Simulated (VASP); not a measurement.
# CuSi15O32 (a cell with a defect) in VASP: further runs

CuSi15O32 (a cell with a defect) is run at these levels: PBE; tasks: single point.

All numbers are computed with VASP 6.6.1; they aren't measurements. Logs are shortened: lines on timing, memory, paths and dates and some standing lists are left out, and cuts for length are marked.

### 1 The cell of the first run

The cell holds a defect, 48 atoms: a = 10.103 Å, b = 10.103 Å, c = 10.103 Å, α = 90.72°, β = 119.58°, γ = 119.58°.

### 2 Single point, PBE, collinear spin

File INCAR:

```
SYSTEM = CuSi15O32
PREC = Accurate
ENCUT = 520
EDIFF = 1E-6
ISMEAR = 0
SIGMA = 0.01
LREAL = Auto
LASPH = .True.
NELM = 150
ALGO = Normal
ISIF = 2
LWAVE = .False.
LCHARG = .True.
ISPIN = 2
MAGMOM = 2 0 0 0 0 0 0 0 0 0 0 0 0 0 0 0 0 0 0 0 0 0 0 0 0 0 0 0 0 0 0 0 0 0 0 0 0 0 0 0 0 0 0 0 0 0 0 0
LORBIT = 11
LMAXMIX = 4
GGA = PE
LELF = .True.
LVHAR = .True.
NBANDS = 166
LUSENCCL = .False.
```

File KPOINTS:

```
Automatic mesh
0
Gamma
  2 2 2
  0.5 0.5 0.5
```

File POSCAR:

```
CuSi15O32
1.0
    5.0832710556      5.0832710556     -7.0988987737
   -5.0832710556      5.0832710556      7.0988987737
    5.0832710556     -5.0832710556      7.0988987737
Cu Si O
1 15 32
Direct
    0.7329730370      0.6164865185      0.6164865185
    0.6920990047      0.0960495024      0.0960495024
    0.1964572269      0.0958645988      0.5975505614
    0.1964572269      0.6005926281      0.0989066655
    0.5065798434      0.4673541809      0.7638743207
    0.4902051344      0.9751948940      0.2702675815
    1.0175845038      0.9950806776      0.7889840394
   -0.0135093391      0.4729225251      0.2645123144
    0.5065798434      0.5392256625      0.2427055227
    0.4902051344      0.0150102405      0.7199375529
   -0.0135093391      0.0135681358      0.2219783465
    1.0175845038      0.5225038262      0.7286004644
    0.3038285087      0.1629084073      0.1649723724
    0.3038285087      0.6409201014      0.6388561364
    0.7838255933      0.6419127967      0.1419127967
    0.7857262824      0.1428631412      0.6428631412
    0.8790347952      0.5685066940      0.6028482468
    0.8183961306      0.0336212702      0.1128991430
    0.3211323647      0.0337009466      0.6090993282
    0.3241074182      0.5378407730      0.1191056787
    0.1540048744      0.5242305058      0.4507937960
    0.2049694907      0.0868084422      0.9728191610
    0.6596190893      0.0280306598      0.4561960720
    0.6559818356      0.5216548446      0.9572523642
    0.8790347952      0.8105281012      0.7761865484
    0.8183961306      0.2847748604      0.2054969876
    0.3241074182      0.2862666453      0.7050017395
    0.3211323647      0.7874314181      0.2120330364
    0.4528501698      0.3567387435      0.2231587721
    0.4176768808      0.8291262542      0.6528776533
    0.9151751900      0.8277022759      0.1569247284
    0.9186827690      0.3294024489      0.6610809104
    0.1540048744      0.1297743686      0.2032110784
    0.2049694907      0.6181610485      0.7321503297
    0.6559818356      0.6343269910      0.1987294714
    0.6596190893      0.1315884295      0.7034230174
    0.5916188780      0.6364346658      0.4261756906
    0.5592853806      0.0698573620      0.9064027300
    0.0571166163      0.0680218409      0.4091558848
    0.0718902798      0.5798362389      0.9092648861
    0.4528501698      0.5961114264      0.7296913978
    0.4176768808      0.0885506266      0.2647992275
    0.9186827690      0.0892803200      0.7576018585
    0.9151751900      0.5874729142      0.2582504616
    0.5916188780      0.4551842122      0.6654431874
    0.5592853806      0.9894280187      0.1528826507
    0.0718902798      0.9920540408      0.6626253937
    0.0571166163      0.4890947754      0.1479607315
```

Potentials or basis: VASP PAW PBE potentials, release 64 (Cu, Si, O).

Run with:

```sh
$ cat potpaw_PBE.64/Cu/POTCAR potpaw_PBE.64/Si/POTCAR potpaw_PBE.64/O/POTCAR > POTCAR
$ mpirun -np 1 vasp_std > vasp.out
```

OUTCAR:

```text
SYSTEM = CuSi15O32
   PREC = Accurate
   ENCUT = 520
   EDIFF = 1E-6
   ISMEAR = 0
   LREAL = Auto
   LASPH = .True.
   NELM = 150
   ISIF = 2
   ISPIN = 2
   LORBIT = 11
   GGA = PE

 ion  position               nearest neighbor table
   1  0.733  0.616  0.616-  17 1.83  25 1.83  45 1.83  37 1.83
   2  0.692  0.096  0.096-  26 1.62  18 1.62  38 1.62  46 1.62   6 3.14  10 3.14   8 3.15  11 3.15

   3  0.196  0.096  0.598-  19 1.62  39 1.62  47 1.63  27 1.63   7 3.12   5 3.12  10 3.13  11 3.13

   4  0.196  0.601  0.099-  28 1.62  48 1.62  40 1.63  20 1.63  12 3.12   9 3.12   6 3.13   8 3.13
[... 45 lines left out ...]
  47  0.072  0.992  0.663-   7 1.62   3 1.63
  48  0.057  0.489  0.148-   4 1.62   8 1.63

  LATTYP: Found a body centered tetragonal cell.
 ALAT       =    10.1665421112
 C/A-ratio  =     1.3965217861

  Lattice vectors:

 A1 = (   5.0832710556,  -5.0832710556,  -7.0988987737)
 A2 = (  -5.0832710556,   5.0832710556,  -7.0988987737)
 A3 = (   5.0832710556,   5.0832710556,   7.0988987737)

Analysis of symmetry for initial positions (statically):
=====================================================================
 Subroutine PRICEL returns:
 Original cell was already a primitive cell.

 Routine SETGRP: Setting up the symmetry group for a
 body centered tetragonal supercell.

 Subroutine GETGRP returns: Found  2 space group operations
 (whereof  1 operations were pure point group operations)
 out of a pool of 16 trial point group operations.

The static configuration has the point symmetry C_1 .
 The point group associated with its full space group is C_2 .

Analysis of symmetry for dynamics (positions and initial velocities):
=====================================================================
 Subroutine PRICEL returns:
 Original cell was already a primitive cell.

 Routine SETGRP: Setting up the symmetry group for a
 body centered tetragonal supercell.

 Subroutine GETGRP returns: Found  2 space group operations
 (whereof  1 operations were pure point group operations)
 out of a pool of 16 trial point group operations.

The dynamic configuration has the point symmetry C_1 .
 The point group associated with its full space group is C_2 .

Analysis of structural, dynamic, and magnetic symmetry:
=====================================================================
 Subroutine PRICEL returns:
 Original cell was already a primitive cell.

 Routine SETGRP: Setting up the symmetry group for a
 body centered tetragonal supercell.

 Subroutine GETGRP returns: Found  2 space group operations
 (whereof  1 operations were pure point group operations)
 out of a pool of 16 trial point group operations.

The overall configuration has the point symmetry C_1 .
 The point group associated with its full space group is C_2 .

 Subroutine INISYM returns: Found  2 space group operations
 (whereof  1 operations are pure point group operations),
 and found     1 'primitive' translations

----------------------------------------------------------------------------------------

                                     Primitive cell

  volume of cell :     733.7321

  direct lattice vectors                    reciprocal lattice vectors
     5.083271056  5.083271056 -7.098898774     0.098361861  0.098361861  0.000000000
    -5.083271056  5.083271056  7.098898774     0.000000000  0.098361861  0.070433460
     5.083271056 -5.083271056  7.098898774     0.098361861  0.000000000  0.070433460

  length of vectors
    10.103150650 10.103150650 10.103150650     0.139104678  0.120979039  0.120979039

  position of ions in fractional coordinates (direct lattice)
     0.732973037  0.616486518  0.616486518
     0.692099005  0.096049502  0.096049502
     0.196457227  0.095864599  0.597550561
     0.196457227  0.600592628  0.098906666
     0.506579843  0.467354181  0.763874321
     0.490205134  0.975194894  0.270267582
[... 40 lines left out ...]
     0.071890280  0.992054041  0.662625394
     0.057116616  0.489094775  0.147960731

  ion indices of the primitive-cell ions
   primitive index   ion index
                 1           1
                 2           2
                 3           3
[... 81 lines left out ...]
   dimension x,y,z NGXF=   160 NGYF=  160 NGZF=  160
   ions per type =               1  15  32
   NGX,Y,Z   is equivalent  to a cutoff of  13.16, 13.16, 13.16 a.u.
   NGXF,Y,Z  is equivalent  to a cutoff of  26.33, 26.33, 26.33 a.u.
 SYSTEM =  CuSi15O32
   PREC   = accura    normal or accurate (medium, high low for compatibility)
   ISTART =      0    job   : 0-new  1-cont  2-samecut
   ICHARG =      2    charge: 1-file 2-atom 10-const
   ISPIN  =      2    spin polarized calculation?
   LNONCOLLINEAR =      F non collinear calculations
   LSORBIT =      F    spin-orbit coupling
   LASPH  =      T    aspherical Exc in radial PAW
   ENCUT  =  520.0 eV  38.22 Ry    6.18 a.u.  18.79 18.79 18.79*2*pi/ulx,y,z
   NELM   =    150;   NELMIN=  2; NELMDL= -5     # of ELM steps
   EDIFF  = 0.1E-05   stopping-criterion for ELM
   LREAL  =      T    real-space projection
   EDIFFG = 0.1E-04   stopping-criterion for IOM
   NSW    =      0    number of steps for IOM
   IBRION =     -1    ionic relax: 0-MD 1-quasi-New 2-CG
   NFREE  =      0    steps in history (QN), initial steepest desc. (CG)
   ISIF   =      2    stress and relaxation
   ISYM   =      2    0-nonsym 1-usesym 2-fastsym
   POTIM  = 0.5000    time-step for ionic-motion
   TEBEG  =    0.0;   TEEND  =   0.0 temperature during run
   PSTRESS=    0.0 pullay stress
   NELECT =     263.0000    total number of electrons
   NUPDOWN=      -1.0000    fix difference up-down
   EMIN   =  10.00;   EMAX   =-10.00  energy-range for DOS
   EFERMI =   0.00;   METHOD = LEGACY
   ISMEAR =     0;   SIGMA  =   0.01  broadening in eV -4-tet -1-fermi 0-gaus
   EFERMI_NEDOS =   21; number of points for ismear=-14 and -15
   IALGO  =     38    algorithm
   IMIX   =      4    mixing-type and parameters
     AMIX     =   0.40;   BMIX     =  1.00
     AMIX_MAG =   1.60;   BMIX_MAG =  1.00
  volume/ion in A,a.u.               =      15.29       103.16
  Fermi-wavevector in a.u.,A,eV,Ry     =   1.162914  2.197589 18.400095  1.352369
  Thomas-Fermi vector in A             =   2.299470
   LORBIT       =     11    0 simple, 1 ext, 2 COOP (PROOUT), +10 PAW based schemes
   GGA     = PE    functional components
   LHFCALC =     F    Hartree Fock is set to
   AEXX    =    0.0000 exact exchange contribution
   IVDW    =     0    specifies the selected vdW correction
   LEPSILON=     F    determine dielectric tensor
   LRPA    =     F    only Hartree local field effects (RPA)
 spin polarized calculation
 Gauss-broadening in eV      SIGMA  =   0.01
  energy-cutoff  :      520.00
  volume of cell :      733.73
 maximum number of plane-waves:     19757
 NGX is ok and might be reduce to    80

 number of electron     262.9999990 magnetization       3.0001123

 Free energy of the ion-electron system (eV)
  ---------------------------------------------------
  ext. energy  EPLUGINS =         0.00000000
  ---------------------------------------------------
  free energy    TOTEN  =      -367.93211121 eV

  energy without entropy =     -367.93211121  energy(sigma->0) =     -367.93211121

 E-fermi :  -0.0051     XC(G=0):  -8.1478

 val. band max:       -0.0548889742   @ k =  -0.2500   0.2500   0.2500
 cond. band min:       0.3850592462   @ k =   0.2500   0.2500   0.2500
 fundamental gap:      0.4399482204
 Fermi energy:        -0.0051442374

 spin component 1

 k-point     1 :       0.2500    0.2500    0.2500
  band No.  band energies     occupation
      1     -19.4347      1.00000
      2     -19.4246      1.00000
      3     -19.4131      1.00000
      4     -19.2971      1.00000
      5     -19.0977      1.00000
      6     -19.0868      1.00000
[... 427 lines left out ...]
    142       8.4710      0.00000
    143       8.4887      0.00000
 Fermi energy:        -0.0051442374

 spin component 2

 k-point     1 :       0.2500    0.2500    0.2500
  band No.  band energies     occupation
      1     -19.4180      1.00000
      2     -19.4056      1.00000
      3     -19.3936      1.00000
      4     -19.2702      1.00000
      5     -19.0788      1.00000
      6     -19.0547      1.00000
[... 427 lines left out ...]
    142       8.4939      0.00000
    143       8.5128      0.00000
 [bands above 143 left out]

------------------------ aborting loop because EDIFF is reached ----------------------------------------

  FORCE on cell =-STRESS in cart. coord.  units (eV):
  Direction    XX          YY          ZZ          XY          YZ          ZX
  --------------------------------------------------------------------------------------
  -------------------------------------------------------------------------------------
  Total        1.7921877      1.7921877      0.6054443      0.1564465      0.2969999     -0.2969153
  in kB        3.9134209      3.9134209      1.3220481      0.3416167      0.6485289     -0.6483443
  external PRESSURE =       3.0496300 kB  Pullay stress =       0.0000000 kB

 VOLUME and BASIS-vectors are now :
 -----------------------------------------------------------------------------
  energy-cutoff  :      520.00
  volume of cell :      733.73
      direct lattice vectors                 reciprocal lattice vectors
     5.083271056  5.083271056 -7.098898774     0.098361861  0.098361861  0.000000000
    -5.083271056  5.083271056  7.098898774     0.000000000  0.098361861  0.070433460
     5.083271056 -5.083271056  7.098898774     0.098361861  0.000000000  0.070433460

 POSITION                                       TOTAL-FORCE (eV/Angst)
 -----------------------------------------------------------------------------------
      3.72590      3.72590      3.54945        -0.009269     -0.009269     -0.000000
      3.51813      3.51813     -3.54945        -0.018922     -0.018922      0.000000
      3.54885     -1.55156      3.52785        -0.022737     -0.024476     -0.009713
     -1.55156      3.54885      3.57104        -0.024476     -0.022737      0.009713
      4.08237      1.06779      5.14421         0.012826     -0.010834      0.022374
     -1.09149      6.07518      5.36150         0.015343     -0.023294      0.013079
[... 40 lines left out ...]
     -1.30914      2.04001     11.23606         0.001094      0.005596      0.006263
     -1.44374      2.02442      4.11693         0.005466     -0.000927      0.002506
 -----------------------------------------------------------------------------------
    total drift:                               -0.001206     -0.001203      0.000002

  FREE ENERGIE OF THE ION-ELECTRON SYSTEM (eV)
  ---------------------------------------------------
  free  energy   TOTEN  =      -367.9321112120 eV

  energy  without entropy=     -367.9321112120  energy(sigma->0) =     -367.93211121

 total charge

# of ion       s       p       d       tot
------------------------------------------
    1        0.435   0.562   8.902   9.899
    2        0.634   0.977   0.000   1.612
    3        0.636   0.978   0.000   1.614
    4        0.636   0.978   0.000   1.614
    5        0.644   0.982   0.000   1.627
    6        0.635   0.978   0.000   1.613
[... 40 lines left out ...]
   47        1.547   3.686   0.000   5.233
   48        1.546   3.693   0.000   5.239
--------------------------------------------------
tot         59.584 132.454   8.902 200.941

 magnetization (x)

# of ion       s       p       d       tot
------------------------------------------
    1       -0.013   0.045   0.994   1.026
    2        0.000  -0.000   0.000  -0.000
    3       -0.000  -0.000   0.000  -0.000
    4       -0.000  -0.000   0.000  -0.000
    5       -0.000   0.001   0.000   0.000
    6       -0.000  -0.000   0.000  -0.000
[... 40 lines left out ...]
   47        0.000   0.008   0.000   0.008
   48       -0.000   0.000   0.000   0.000
--------------------------------------------------
tot          0.020   1.630   0.994   2.644
```

It took 4.3 min on 1 × NVIDIA H100 80GB with 1 thread of Intel Xeon 8481C, shared host; peak memory 2 GiB.

Results:

* Free energy: -367.9321 eV
* Pressure: 0.3 GPa
* Largest force: 0.089 eV/Å
* Band gap on the k mesh: 0.44 eV
* Net moment: 3.00 μB per cell
* Site moments: Cu +1.03; Si -0.00, +0.00 (each value once); O +0.36, +0.00, +0.03, +0.01, +0.02, +0.34 (each value once) μB
* Valence electrons inside the program's atomic spheres: Cu 9.90; Si 1.61, 1.63, 1.62 (each value once); O 5.04, 5.24, 5.22, 5.23 (each value once)

Forces in eV/Å, atoms in the order of the input:
```
Cu  -0.009 -0.009  0.000
Si  -0.019 -0.019  0.000
Si  -0.023 -0.024 -0.010
Si  -0.024 -0.023  0.010
Si   0.013 -0.011  0.022
Si   0.015 -0.023  0.013
Si   0.004  0.018 -0.002
Si   0.015 -0.022  0.007
Si  -0.011  0.013 -0.022
Si  -0.023  0.015 -0.013
Si  -0.022  0.015 -0.007
Si   0.018  0.004  0.002
Si   0.033  0.023  0.019
Si   0.023  0.033 -0.019
Si   0.008  0.008  0.000
Si   0.007  0.007  0.000
O    0.008  0.035 -0.066
O    0.009 -0.002  0.001
O    0.016  0.006  0.007
O    0.004  0.001  0.001
O   -0.001  0.006  0.015
O    0.009 -0.006  0.021
O   -0.007 -0.003  0.012
O   -0.005  0.008  0.016
O    0.035  0.008  0.066
O   -0.002  0.009 -0.001
O    0.001  0.004 -0.001
O    0.006  0.016 -0.007
O   -0.014 -0.012  0.002
O   -0.002 -0.018  0.033
O    0.001  0.000  0.012
O    0.006 -0.002 -0.001
O    0.006 -0.001 -0.015
O   -0.006  0.009 -0.021
O    0.008 -0.005 -0.016
O   -0.003 -0.007 -0.012
O   -0.083  0.020  0.025
O    0.007  0.003 -0.011
O   -0.001  0.005 -0.003
O    0.006  0.001 -0.006
O   -0.012 -0.014 -0.002
O   -0.018 -0.002 -0.033
O   -0.002  0.006  0.001
O    0.000  0.001 -0.012
O    0.020 -0.083 -0.025
O    0.003  0.007  0.011
O    0.001  0.006  0.006
O    0.005 -0.001  0.003
```

Stress tensor (GPa, compression positive):
```
 0.39  0.03 -0.06
 0.03  0.39  0.06
-0.06  0.06  0.13
```

[end of part 1 of 2]
